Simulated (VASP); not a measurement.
Input of a VASP 6.6.1 run:

INCAR

```
PREC = Accurate ; ENCUT = 500
EDIFF = 1E-6 ; ISMEAR = 0
SIGMA = 0.15 ; LREAL = F
LASPH = T ; NELM = 120
ALGO = Normal ; ISIF = 2
LWAVE = F ; LCHARG = F
GGA = PS ; NBANDS = 22
GGA_COMPAT = F
```

File KPOINTS:

```
regular mesh
0
Gamma
  21 13 6
```

The input POSCAR:

```
Al
1.0
   -1.6064390039      1.6064390039     -1.6064390039
   -3.2128780077     -3.2128780077      0.0000000000
   -6.9612356834      4.8193170116      6.9612356835
Al
8
Direct
    0.5833333333      0.4791666667      0.0625000000
   -0.6250000000     -0.3125000000      0.9375000000
    0.6666666667      0.3958333333      0.3125000000
    0.1250000000     -0.0625000000      0.1875000000
   -0.2500000000      0.3125000000      0.5625000000
    0.2083333333     -0.1458333333      0.4375000000
   -0.1666666667      0.2291666667      0.8125000000
    0.2916666667     -0.2291666667      0.6875000000
```

Potentials or basis: VASP PAW PBE potentials, release 64 (Al).

The run is started by

```bash
$ cat potpaw_PBE.64/Al/POTCAR > POTCAR
$ mpirun -np 1 vasp_std > vasp.out
```

(1) Estimate the band gap on the k mesh.

(2) Predict the largest force.

Results:

(1) zero (bands 12 and 13 overlap by 4.30 eV).

(2) 16.420 eV/Å.

Caveat: the cell differs from its parent crystal (the part above a cut slid along it); the PAW data sets were made with another functional, which shifts forces and pressure a little.

Cost: the PBEsol single point behind this (8 atoms in its input) needed 22 min (wall time) on one MPI rank of virtual AMD Turin. The host was shared with other jobs.
